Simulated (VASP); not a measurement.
A run of VASP 6.6.1 is set up as follows.

INCAR

```
SYSTEM = TiO2
PREC = Accurate ; ENCUT = 520
EDIFF = 1E-7 ; ISMEAR = 0
SIGMA = 0.05 ; LREAL = .FALSE.
LASPH = .TRUE. ; NELM = 100
ALGO = Normal ; ISIF = 2
LWAVE = .FALSE. ; LCHARG = .FALSE.
LDIPOL = .TRUE. ; IDIPOL = 3
DIPOL = 0.5 0.5 0.500 ; GGA = PS
IBRION = 2 ; NSW = 80
EDIFFG = -0.02 ; KPAR = 4
```

KPOINTS

```
regular mesh
0
G
  9 4 1
  0 0 0
```

Contents of POSCAR:

```
TiO2
1.0
    2.9392264234      0.0000000000      0.0000000000
    0.0000000000      6.4924689584      0.0000000000
    0.0000000000      0.0000000000     20.7859572802
O Ti
8 4
Direct
    0.0000000000      0.0000000000      0.3608205241
    0.5000000000      0.3044100929      0.4219127983
    0.5000000000      0.6955899071      0.4219127983
    0.0000000000      0.0000000000      0.4830050724
    0.0000000000      0.5000000000      0.5169949276
    0.5000000000      0.8044100929      0.5780872017
    0.5000000000      0.1955899071      0.5780872017
    0.0000000000      0.5000000000      0.6391794759
    0.0000000000      0.5000000000      0.4219127983
    0.5000000000      0.0000000000      0.4219127983
    0.0000000000      0.0000000000      0.5780872017
    0.5000000000      0.5000000000      0.5780872017
```

Potentials or basis: VASP PAW PBE potentials, release 64 (O, Ti_sv).

The run is started by

```sh
$ cat potpaw_PBE.64/O/POTCAR potpaw_PBE.64/Ti_sv/POTCAR > POTCAR
$ mpirun -np 4 vasp_std > vasp.out
```

(1) What does it give for the energy gained by relaxing?

(2) What does it give for the band gap on the k mesh?

Answers

(1) 193.2 meV/atom.

(2) 2.36 eV.

Cost: the PBEsol relaxation behind this (12 atoms in its input) took 65 min (wall time) on 4 MPI ranks of Intel Xeon Platinum 8259CL (Skylake/Cascade Lake). The host was shared, so the time is rough.
